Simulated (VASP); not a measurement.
Crystal: Tl3Zn.

```xyz
4
Lattice="5.4180 0.0000 0.0000 2.7090 4.6922 0.0000 2.7090 1.5641 4.4238" Properties=species:S:1:pos:R:3 pbc="T T T"
Zn    0.0000    0.0000    0.0000
Tl    5.4180    3.1281    2.2119
Tl    2.7090    1.5641    1.1060
Tl    8.1270    4.6922    3.3179
```

```yaml
Program: VASP 6.6.1
Task: relaxation of cell and atoms
Functional: LDA
Potentials_or_basis: VASP PAW LDA potentials, release 64 (Zn, Tl_d)
Cutoff: 600 eV
k_mesh: 4 × 4 × 4
Occupations: methfessel-paxton, width 0.3 eV
Spin: no spin polarisation
```

At the start: pressure -4.2 GPa; volume 28.12 Å³/atom.

Task: Where does the relaxation end?

Result: Over 3 steps the energy falls by 58.0 meV/atom and the volume is 24.35 Å³/atom (-13.4 %); space group Fm-3m (No. 225, to 0.1 Å) before and after.

Step by step:
```csv
step,energy change (eV),largest force (eV/Å),pressure (GPa),volume (Å³)
1,0.0000,0.0000,-4.21,112.46
2,-0.2163,0.0000,-1.42,100.87
3,-0.2321,0.0000,0.01,97.40
```

Final structure:
```
Zn Tl
1.0
     5.16442    0.00000    0.00000
     2.58221    4.47252    0.00000
     2.58221    1.49084    4.21673
Zn Tl
1 3
Cartesian
  0.0000 0.0000 0.0000
  5.1644 2.9817 2.1084
  2.5822 1.4908 1.0542
  7.7466 4.4725 3.1625
```

The LDA cell relaxation behind this (4 atoms in its input) took 55 s on one MPI rank of Intel Xeon 8481C. The command was `mpirun -np 1 vasp_std > vasp.out`. The host was shared with other jobs, which can slow a run.
